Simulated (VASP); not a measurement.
Input of a VASP 6.6.1 run:

INCAR

```
SYSTEM = Si4Se3
PREC = Accurate
ENCUT = 500
EDIFF = 1E-6
ISMEAR = 0
SIGMA = 0.2
LREAL = .FALSE.
LASPH = .TRUE.
NELM = 120
ALGO = Normal
ISIF = 2
LWAVE = .FALSE.
LCHARG = .FALSE.
GGA = PE
NBANDS = 26
GGA_COMPAT = .FALSE.
```

Contents of KPOINTS:

```
Automatic mesh
0
G
  4 4 2
  0 0 0
```

Contents of POSCAR:

```
Si4Se3
1.0
    2.4442248041     -4.9996954945      0.0000000000
    2.4442248041      4.9996954945      0.0000000000
    0.0000000000      0.0000000000      9.0511193126
Si Se
4 3
Direct
    0.6243451627      0.8810425729      0.5000000000
    0.3756548373      0.1189574271      0.5000000000
    0.8810425729      0.6243451627      0.5000000000
    0.1189574271      0.3756548373      0.5000000000
    0.5000000000      0.5000000000      0.7336826526
    0.5000000000      0.5000000000      0.2663173474
    0.5000000000      0.5000000000      0.0000000000
```

Potentials or basis: VASP PAW PBE potentials, release 64 (Si, Se).

The run is started by

```sh
$ cat potpaw_PBE.64/Si/POTCAR potpaw_PBE.64/Se/POTCAR > POTCAR
$ mpirun -np 1 vasp_std > vasp.out
```

What does it give for the largest force?

0.016 eV/Å.

Predict the pressure.

0.3 GPa.

Estimate the band gap on the k mesh.

zero (bands 17 and 18 overlap by 1.18 eV).

Forces in eV/Å, atoms in the order of the input:
```
Si  -0.005 -0.015  0.000
Si   0.005  0.015  0.000
Si  -0.005  0.015  0.000
Si   0.005 -0.015  0.000
Se   0.000  0.000  0.010
Se   0.000  0.000 -0.010
Se   0.000  0.000  0.000
```

The PBE single point behind this (7 atoms in its input) needed 1.9 min of wall time on one MPI rank of Intel Xeon (Emerald Rapids). The host was shared with other jobs.
